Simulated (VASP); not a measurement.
# MgB2 (P6/mmm) in VASP: a series of runs

The runs below take MgB2 through electric field gradients, with LDA.

Program: VASP 6.6.1. These are calculated values, not measurements. Logs are shortened: lines on timing, memory, paths and dates and some standing lists are left out, and cuts for length are marked.

**1. The cell of the first run**

The structure is hexagonal, space group P6/mmm (No. 191). The conventional cell has a = 3.085 Å, b = 3.085 Å, c = 3.417 Å, α = 90.00°, β = 90.00°, γ = 120.00°. Within 3.5 Å of Mg (site symmetry 6/mmm) lie 12 B at 2.47 Å and 8 Mg at 3.09 to 3.42 Å. Within 2.5 Å of B (site symmetry -6m2) lie 3 B at 1.78 Å and 6 Mg at 2.47 Å.

**2. Electric field gradients, LDA (zz strain of -3 %)**

Contents of INCAR:

```
ALGO     = Normal         # electronic algorithm
EDIFF    = 1E-8           # SCF threshold, eV
ENCUT    = 520            # plane-wave cutoff, eV
GGA      = CA             # functional
GGA_COMPAT= F            
ISIF     = 2              # what is computed and relaxed
ISMEAR   = -1             # smearing method
LASPH    = T              # aspherical terms in the spheres
LCHARG   = F              # write CHGCAR
LEFG     = T            
LREAL    = F              # projectors in reciprocal space
LWAVE    = F              # write WAVECAR
NBANDS   = 11             # bands
NELM     = 120            # most SCF steps
PREC     = Accurate       # precision mode
SIGMA    = 0.05           # smearing width, eV
```

Contents of KPOINTS:

```
k-points
0
Gamma
  12 12 9
```

Contents of POSCAR:

```
MgB2
1.0
    3.0850007055      0.0000000000      0.0000000000
   -1.5425003528      2.6716889817      0.0000000000
    0.0000000000      0.0000000000      3.4173100000
Mg B
1 2
Direct
    0.0000000000      0.0000000000      0.0000000000
    0.3333333333      0.6666666667      0.5000000000
    0.6666666667      0.3333333333      0.5000000000
```

Potentials or basis: VASP PAW LDA potentials, release 64 (Mg, B).

Launch:

```console
> cat potpaw_LDA.64/Mg/POTCAR potpaw_LDA.64/B/POTCAR > POTCAR
> mpirun -np 1 vasp_std > vasp.out
```

OUTCAR:

```text
EDIFF = 1E-8
   ENCUT = 520
   GGA = CA
   ISIF = 2
   ISMEAR = -1
   LASPH = T
   LREAL = F
   NELM = 120
   PREC = Accurate

 ion  position               nearest neighbor table
   1  0.000  0.000  0.000-   2 2.47   3 2.47   2 2.47   3 2.47   3 2.47   3 2.47   2 2.47   2 2.47
                             3 2.47   3 2.47   2 2.47   2 2.47
   2  0.333  0.667  0.500-   3 1.78   3 1.78   3 1.78   1 2.47   1 2.47   1 2.47   1 2.47   1 2.47
                             1 2.47
   3  0.667  0.333  0.500-   2 1.78   2 1.78   2 1.78   1 2.47   1 2.47   1 2.47   1 2.47   1 2.47
                             1 2.47

  LATTYP: Found a hexagonal cell.
 ALAT       =     3.0850007055
 C/A-ratio  =     1.1077177370

  Lattice vectors:

 A1 = (   3.0850007055,   0.0000000000,   0.0000000000)
 A2 = (  -1.5425003528,   2.6716889817,   0.0000000000)
 A3 = (   0.0000000000,   0.0000000000,   3.4173100000)

Analysis of symmetry for initial positions (statically):
=====================================================================
 Subroutine PRICEL returns:
 Original cell was already a primitive cell.

 Routine SETGRP: Setting up the symmetry group for a
 hexagonal supercell.

 Subroutine GETGRP returns: Found 24 space group operations
 (whereof 24 operations were pure point group operations)
 out of a pool of 24 trial point group operations.

The static configuration has the point symmetry D_6h.

Analysis of symmetry for dynamics (positions and initial velocities):
=====================================================================
 Subroutine PRICEL returns:
 Original cell was already a primitive cell.

 Routine SETGRP: Setting up the symmetry group for a
 hexagonal supercell.

 Subroutine GETGRP returns: Found 24 space group operations
 (whereof 24 operations were pure point group operations)
 out of a pool of 24 trial point group operations.

The dynamic configuration has the point symmetry D_6h.

 Subroutine INISYM returns: Found 24 space group operations
 (whereof 24 operations are pure point group operations),
 and found     1 'primitive' translations

----------------------------------------------------------------------------------------

                                     Primitive cell
[... 146 lines left out ...]
 Fermi energy:         5.3510059463

 k-point     1 :       0.0000    0.0000    0.0000
  band No.  band energies     occupation
      1      -7.0329      2.00000
      2       2.7609      2.00000
      3       5.6341      0.00693
      4       5.6341      0.00693
      5       7.6610      0.00000
      6      11.4978      0.00000
      7      11.4978      0.00000
      8      13.4715      0.00000
      9      15.3197      0.00000
     10      17.8932      0.00000
     11      21.8365      0.00000
[... 309 lines left out ...]
 k-point    24 :       0.3333    0.0000    0.1111
  band No.  band energies     occupation
      1      -5.0359      2.00000
      2       0.3122      2.00000
      3       3.5890      2.00000
      4       3.7525      2.00000
      5       9.2596      0.00000
      6      10.2749      0.00000
      7      11.1855      0.00000
      8      15.1487      0.00000
      9      17.1407      0.00000
     10      18.2994      0.00000
     11      18.3102      0.00000

 [... further k-points ...]

------------------------ aborting loop because EDIFF is reached ----------------------------------------

  FORCE on cell =-STRESS in cart. coord.  units (eV):
  Direction    XX          YY          ZZ          XY          YZ          ZX
  --------------------------------------------------------------------------------------
  -------------------------------------------------------------------------------------
  Total       -1.4229537     -1.4229537      0.1569460      0.0000000     -0.0000000      0.0000000
  in kB      -80.9423479    -80.9423479      8.9276136      0.0000000     -0.0000000      0.0000000
  external PRESSURE =     -50.9856940 kB  Pullay stress =       0.0000000 kB

 VOLUME and BASIS-vectors are now :
 -----------------------------------------------------------------------------
  energy-cutoff  :      520.00
  volume of cell :       28.17
      direct lattice vectors                 reciprocal lattice vectors
     3.085000706  0.000000000  0.000000000     0.324149034  0.187147532  0.000000000
    -1.542500353  2.671688982  0.000000000     0.000000000  0.374295065  0.000000000
     0.000000000  0.000000000  3.417310000     0.000000000  0.000000000  0.292627827

 POSITION                                       TOTAL-FORCE (eV/Angst)
 -----------------------------------------------------------------------------------
      0.00000      0.00000      0.00000        -0.000000     -0.000000      0.000000
     -0.00000      1.78113      1.70866        -0.000000      0.000000      0.000000
      1.54250      0.89056      1.70866         0.000000      0.000000     -0.000000
 -----------------------------------------------------------------------------------
    total drift:                                0.000000     -0.000000      0.000000

  FREE ENERGIE OF THE ION-ELECTRON SYSTEM (eV)
  ---------------------------------------------------
  free  energy   TOTEN  =       -17.2706682522 eV

  energy  without entropy=      -17.2665803069  energy(sigma->0) =      -17.26862428

 Electric field gradients (V/A^2)
---------------------------------------------------------------------
 ion       V_xx      V_yy      V_zz      V_xy      V_xz      V_yz
---------------------------------------------------------------------
   1       0.412     0.412    -0.823    -0.000    -0.000    -0.000
   2      -9.552    -9.552    19.103     0.000     0.000    -0.000
   3      -9.552    -9.552    19.103     0.000     0.000     0.000
---------------------------------------------------------------------

 Electric field gradients after diagonalization (V/A^2)
 (convention: |V_zz| > |V_xx| > |V_yy|)
----------------------------------------------------------------------
 ion       V_xx      V_yy      V_zz     asymmetry (V_yy - V_xx)/ V_zz
----------------------------------------------------------------------
   1       0.412     0.412    -0.823       0.000
   2      -9.552    -9.552    19.103       0.000
   3      -9.552    -9.552    19.103       0.000
----------------------------------------------------------------------

           NMR quadrupolar parameters

 Cq : quadrupolar parameter    Cq=e*Q*V_zz/h
 eta: asymmetry parameters     (V_yy - V_xx)/ V_zz
 Q  : nuclear electric quadrupole moment in mb (millibarn)
----------------------------------------------------------------------
 ion       Cq(MHz)       eta       Q (mb)
----------------------------------------------------------------------
   1      -0.002       0.000       1.000
   2       0.046       0.000       1.000
   3       0.046       0.000       1.000
----------------------------------------------------------------------
```

OSZICAR:

```text
N       E                     dE             d eps       ncg     rms          rms(c)
DAV:   1     0.187327202332E+01    0.18733E+01   -0.37796E+03  2282   0.607E+02
DAV:   2    -0.185071308455E+02   -0.20380E+02   -0.19258E+02  2706   0.108E+02
DAV:   3    -0.190033935317E+02   -0.49626E+00   -0.49440E+00  2737   0.138E+01
DAV:   4    -0.190044181265E+02   -0.10246E-02   -0.10245E-02  2494   0.690E-01
DAV:   5    -0.190044209712E+02   -0.28447E-05   -0.28440E-05  2574   0.358E-02    0.507E+00
DAV:   6    -0.175393338735E+02    0.14651E+01   -0.17652E+00  2389   0.629E+00    0.233E+00
DAV:   7    -0.172801443833E+02    0.25919E+00   -0.10117E+00  2458   0.474E+00    0.660E-01
DAV:   8    -0.172803134869E+02   -0.16910E-03   -0.11841E-01  2303   0.186E+00    0.395E-01
DAV:   9    -0.172708286862E+02    0.94848E-02   -0.20011E-02  2315   0.658E-01    0.656E-02
DAV:  10    -0.172706758905E+02    0.15280E-03   -0.14179E-03  2580   0.206E-01    0.219E-02
DAV:  11    -0.172706692170E+02    0.66735E-05   -0.58685E-05  2306   0.454E-02    0.415E-03
DAV:  12    -0.172706683401E+02    0.87690E-06   -0.50979E-06  2363   0.108E-02    0.149E-03
DAV:  13    -0.172706682554E+02    0.84743E-07   -0.20783E-07  2384   0.275E-03    0.317E-04
DAV:  14    -0.172706682522E+02    0.31928E-08   -0.18883E-08  2336   0.790E-04
   1 F= -.17270668E+02 E0= -.17268624E+02  d E =-.408795E-02
```

stdout:

```text
POSCAR found type information on POSCAR MgB
 POSCAR found :  2 types and       3 ions
 scaLAPACK will be used
 LDA part: xc-table for (Slater(with rela. corr.)+CA(PZ))
 , standard interpolation
 POSCAR, INCAR and KPOINTS ok, starting setup
 FFT: planning ... GRIDC
 FFT: planning ... GRID_SOFT
 FFT: planning ... GRID
 WAVECAR not read
 entering main loop
ion   1

ion   2

ion   3
```

Wall time 28 s (1 thread of Intel Xeon 8481C, shared host); peak memory 0.15 GiB.

What came out:

* Free energy: -17.2707 eV
* Pressure: -5.1 GPa
* Band gap on the k mesh: zero (bands 4 and 5 overlap by 3.98 eV)
* Largest electric field gradient by atom: Mg -0.8; B +19.1 V/Å²

Stress tensor (GPa, compression positive):
```
-8.09  0.00  0.00
 0.00 -8.09  0.00
 0.00  0.00  0.89
```

Levels at points of the mesh, in eV from the Fermi level:
| k point | band 1 | band 2 | band 3 | band 4 | band 5 | band 6 | band 7 | band 8 |
| --- | --- | --- | --- | --- | --- | --- | --- | --- |
| (0.00, 0.00, 0.00) | -12.38 | -2.59 | 0.28 | 0.28 | 2.31 | 6.15 | 6.15 | 8.12 |
| (0.50, 0.00, 0.00) | -8.49 | -7.86 | -2.24 | 0.48 | 3.37 | 3.81 | 5.95 | 7.64 |

Electric field gradients, principal values (V/Å²):
```tsv
atom	least	middle	greatest (by size)
1 Mg	0.412	0.412	-0.823
2 B	-9.552	-9.552	19.103
3 B	-9.552	-9.552	19.103
```

Caveat: the cell differs from its parent crystal (zz strain of -3 %); the stress differs along the axes, from -8 to 1 GPa; without QUAD_EFG the Cq values of the log hold for a quadrupole moment of 1 mb, not for the nuclei.

**3. Electric field gradients, LDA (equal xx and yy strain of +2 %)**

Contents of INCAR:

```
ALGO = Normal
EDIFF = 1E-8
ENCUT = 520
GGA_COMPAT = F
ISIF = 2
ISMEAR = -1
LASPH = T
LCHARG = F
LEFG = T
LREAL = F
LWAVE = F
NBANDS = 11
NELM = 120
PREC = Accurate
SIGMA = 0.05
```

KPOINTS is that of step 2.

Contents of POSCAR:

```
MgB2
1.0
    3.1467007196      0.0000000000      0.0000000000
   -1.5733503599      2.7251227613      0.0000000000
    0.0000000000      0.0000000000      3.5230000000
Mg B
1 2
Direct
    0.0000000000      0.0000000000      0.0000000000
    0.3333333333      0.6666666667      0.5000000000
    0.6666666667      0.3333333333      0.5000000000
```

Potentials or basis: VASP PAW LDA potentials, release 64 (Mg, B).

Launch:

```console
> cat potpaw_LDA.64/Mg/POTCAR potpaw_LDA.64/B/POTCAR > POTCAR
> mpirun -np 1 vasp_std > vasp.out
```

OUTCAR:

```text
EDIFF = 1E-8
   ENCUT = 520
   ISIF = 2
   ISMEAR = -1
   LASPH = T
   LREAL = F
   NELM = 120
   PREC = Accurate

 ion  position               nearest neighbor table
   1  0.000  0.000  0.000-   2 2.53   3 2.53   2 2.53   3 2.53   3 2.53   3 2.53   2 2.53   2 2.53
                             3 2.53   3 2.53   2 2.53   2 2.53
   2  0.333  0.667  0.500-   3 1.82   3 1.82   3 1.82   1 2.53   1 2.53   1 2.53   1 2.53   1 2.53
                             1 2.53
   3  0.667  0.333  0.500-   2 1.82   2 1.82   2 1.82   1 2.53   1 2.53   1 2.53   1 2.53   1 2.53
                             1 2.53

  LATTYP: Found a hexagonal cell.
 ALAT       =     3.1467007196
 C/A-ratio  =     1.1195853416

  Lattice vectors:

 A1 = (   3.1467007196,   0.0000000000,   0.0000000000)
 A2 = (  -1.5733503599,   2.7251227613,   0.0000000000)
 A3 = (   0.0000000000,   0.0000000000,   3.5230000000)

Analysis of symmetry for initial positions (statically):
=====================================================================
 Subroutine PRICEL returns:
[... 537 lines left out ...]
 POSITION                                       TOTAL-FORCE (eV/Angst)
 -----------------------------------------------------------------------------------
      0.00000      0.00000      0.00000         0.000000      0.000000      0.000000
     -0.00000      1.81675      1.76150         0.000000     -0.000000      0.000000
      1.57335      0.90837      1.76150        -0.000000      0.000000      0.000000
 -----------------------------------------------------------------------------------
    total drift:                                0.000000     -0.000000      0.000000

  FREE ENERGIE OF THE ION-ELECTRON SYSTEM (eV)
  ---------------------------------------------------
  free  energy   TOTEN  =       -17.1586183076 eV

  energy  without entropy=      -17.1543872369  energy(sigma->0) =      -17.15650277

 Electric field gradients (V/A^2)
---------------------------------------------------------------------
 ion       V_xx      V_yy      V_zz      V_xy      V_xz      V_yz
---------------------------------------------------------------------
   1       0.313     0.313    -0.627    -0.000    -0.000    -0.000
   2      -9.503    -9.503    19.006     0.000     0.000    -0.000
   3      -9.503    -9.503    19.006     0.000     0.000     0.000
---------------------------------------------------------------------

 Electric field gradients after diagonalization (V/A^2)
 (convention: |V_zz| > |V_xx| > |V_yy|)
----------------------------------------------------------------------
 ion       V_xx      V_yy      V_zz     asymmetry (V_yy - V_xx)/ V_zz
----------------------------------------------------------------------
   1       0.313     0.313    -0.627       0.000
   2      -9.503    -9.503    19.006       0.000
   3      -9.503    -9.503    19.006       0.000
----------------------------------------------------------------------

           NMR quadrupolar parameters

 Cq : quadrupolar parameter    Cq=e*Q*V_zz/h
 eta: asymmetry parameters     (V_yy - V_xx)/ V_zz
 Q  : nuclear electric quadrupole moment in mb (millibarn)
----------------------------------------------------------------------
 ion       Cq(MHz)       eta       Q (mb)
----------------------------------------------------------------------
   1      -0.002       0.000       1.000
   2       0.046       0.000       1.000
   3       0.046       0.000       1.000
----------------------------------------------------------------------
```

OSZICAR:

```text
N       E                     dE             d eps       ncg     rms          rms(c)
DAV:   1     0.172606921417E+01    0.17261E+01   -0.37665E+03  2250   0.609E+02
DAV:   2    -0.182579283354E+02   -0.19984E+02   -0.18965E+02  2648   0.104E+02
DAV:   3    -0.187937574865E+02   -0.53583E+00   -0.53435E+00  2700   0.141E+01
DAV:   4    -0.187950073860E+02   -0.12499E-02   -0.12497E-02  2452   0.754E-01
DAV:   5    -0.187950114878E+02   -0.41018E-05   -0.41018E-05  2549   0.430E-02    0.484E+00
DAV:   6    -0.174054273832E+02    0.13896E+01   -0.17420E+00  2377   0.601E+00    0.222E+00
DAV:   7    -0.171681524870E+02    0.23727E+00   -0.97410E-01  2458   0.449E+00    0.646E-01
DAV:   8    -0.171681399736E+02    0.12513E-04   -0.12187E-01  2331   0.181E+00    0.391E-01
DAV:   9    -0.171587693479E+02    0.93706E-02   -0.20641E-02  2338   0.649E-01    0.652E-02
DAV:  10    -0.171586230363E+02    0.14631E-03   -0.13720E-03  2575   0.201E-01    0.205E-02
DAV:  11    -0.171586196129E+02    0.34233E-05   -0.45133E-05  2342   0.398E-02    0.466E-03
DAV:  12    -0.171586184033E+02    0.12096E-05   -0.64323E-06  2398   0.114E-02    0.154E-03
DAV:  13    -0.171586183131E+02    0.90262E-07   -0.23085E-07  2407   0.285E-03    0.370E-04
DAV:  14    -0.171586183076E+02    0.54604E-08   -0.21296E-08  2397   0.817E-04
   1 F= -.17158618E+02 E0= -.17156503E+02  d E =-.423107E-02
```

It took 28 s on 1 thread of Intel Xeon 8481C, shared host; peak memory 0.15 GiB.

What came out:

```yaml
Free_energy: -17.1586 eV
Pressure: -13.9 GPa
Band_gap_on_the_k_mesh: zero (bands 4 and 5 overlap by 3.72 eV)
Largest_electric_field_gradient_by_atom: Mg -0.6; B +19.0 V/Å²
```

Stress tensor (GPa, compression positive):
```
-16.97   0.00   0.00
  0.00 -16.97   0.00
  0.00   0.00  -7.81
```

Levels at points of the mesh, in eV from the Fermi level:
| k point | band 1 | band 2 | band 3 | band 4 | band 5 | band 6 | band 7 | band 8 |
| --- | --- | --- | --- | --- | --- | --- | --- | --- |
| (0.00, 0.00, 0.00) | -11.99 | -2.59 | 0.29 | 0.29 | 1.94 | 5.95 | 5.95 | 7.53 |
| (0.50, 0.00, 0.00) | -8.26 | -7.57 | -2.13 | 0.41 | 3.13 | 3.70 | 5.45 | 6.88 |

Electric field gradients, principal values (V/Å²):
```tsv
atom	least	middle	greatest (by size)
1 Mg	0.313	0.313	-0.627
2 B	-9.503	-9.503	19.006
3 B	-9.503	-9.503	19.006
```

Caveat: the cell differs from its parent crystal (equal xx and yy strain of +2 %); the stress differs along the axes, from -17 to -8 GPa; without QUAD_EFG the Cq values of the log hold for a quadrupole moment of 1 mb, not for the nuclei.
